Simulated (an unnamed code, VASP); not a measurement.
TiO2 in VASP and in the unnamed code

```
Ti O
1.0
     4.64328    0.00000    0.00000
     0.00000    4.64328    0.00000
     0.00000    0.00000    2.96388
Ti O
2 4
Direct
  0.00000 0.00000 0.00000
  0.50000 0.50000 0.50000
  0.30513 0.30513 0.00000
  0.19487 0.80513 0.50000
  0.69487 0.69487 0.00000
  0.80513 0.19487 0.50000
```

Alike in both runs: task relaxation of cell and atoms; functional PBEsol; k mesh 6 × 6 × 10; occupations gaussian, width 0.02 eV; no spin polarisation.

```csv
,VASP,unnamed code
version,VASP 6.6.1,unnamed code
potentials or method,"VASP PAW PBE potentials, release 64 (Ti_sv, O)","scalar-relativistic, plane waves, PAW"
plane-wave cutoff (eV),600,420
valence electrons in the cell,48,48
```

The unnamed code gave:

```
gap on the k mesh at the Fermi level, each at its own relaxed structure (eV)  : 1.87
relaxed volume (Å³/atom)                                                      : 10.33
relaxed length of the cell vector where the two differ most in proportion (Å) : 2.939
```

**Question.** Estimate VASP's values.

**Answer.** gap on the k mesh at the Fermi level, each at its own relaxed structure (eV): 1.83; relaxed volume (Å³/atom): 10.34; relaxed length of the cell vector where the two differ most in proportion (Å): 2.941.

VASP's potentials were made for PBE, not for PBEsol.

Time and hardware:

|  | VASP | unnamed code |
| --- | --- | --- |
| wall time | not given | 36 s |
| run on | 1 core | 2 threads |
| processor | Intel Xeon Platinum 8488C (Sapphire Rapids) | Intel Xeon Platinum 8375C (Ice Lake) |
| launch command | `mpirun -np 1 vasp_std > vasp.out` | `dft run input.yaml --threads 2 --pin off --max-ram 5120MiB --backend cpu --events-out ev --progress --plain --runs-dir out` |

Each run was timed once on a shared host, so it is rough. The unnamed code's time covers its whole relaxation, of 8 steps. The unnamed code was a development build.
